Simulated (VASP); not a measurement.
Wanted: the native input for a VASP 6.6.1 run.

* Task: single point
* Functional: PBE
* Potentials or basis: VASP PAW PBE potentials, release 64 (Mo_sv, Te)
* Cutoff: 500 eV
* k mesh: 6 × 6 × 6
* Occupations: fermi-dirac, width 0.05 eV
* Spin: no spin polarisation
* Dipole correction: no
* Further INCAR settings: ALGO = Normal; EDIFF = 1e-06; NBANDS = 20

The structure of Te2Mo lies in POSCAR:

```
Te2Mo
1.0
    1.7509539881      1.0109137565      7.0687660021
   -1.7509539881      1.0109137565      7.0687660021
    0.0000000000     -2.0218275126      7.0687660021
Mo Te
1 2
Direct
    0.0000000000      0.0000000000      0.0000000000
    0.2465646675      0.2465646675      0.2465646675
    0.7534353325      0.7534353325      0.7534353325
```

One way to write it, as run:

INCAR

```
PREC = Accurate
ENCUT = 500
EDIFF = 1E-6
ISMEAR = -1
SIGMA = 0.05
LREAL = False
LASPH = True
NELM = 120
ALGO = Normal
ISIF = 2
LWAVE = False
LCHARG = True
GGA = PE
LELF = True
LVHAR = True
NBANDS = 20
GGA_COMPAT = False
```

KPOINTS

```
regular mesh
0
Gamma
  6 6 6
```

Potentials or basis: VASP PAW PBE potentials, release 64 (Mo_sv, Te).

Command:

```bash
$ cat potpaw_PBE.64/Mo_sv/POTCAR potpaw_PBE.64/Te/POTCAR > POTCAR
$ mpirun -np 1 vasp_std > vasp.out
```

It gave:

```
Pressure               : 1.9 GPa
Largest force          : 0.266 eV/Å
Band gap on the k mesh : 0.02 eV (least direct gap 0.39 eV)
```

Caveat: the smearing spreads over this small gap; spin-orbit coupling is left out, which moves the levels of the heavy elements.

It took 3.7 min on 1 thread of Intel(R) Xeon(R) Processor (Emerald Rapids) (shared host), peak memory 0.39 GiB.
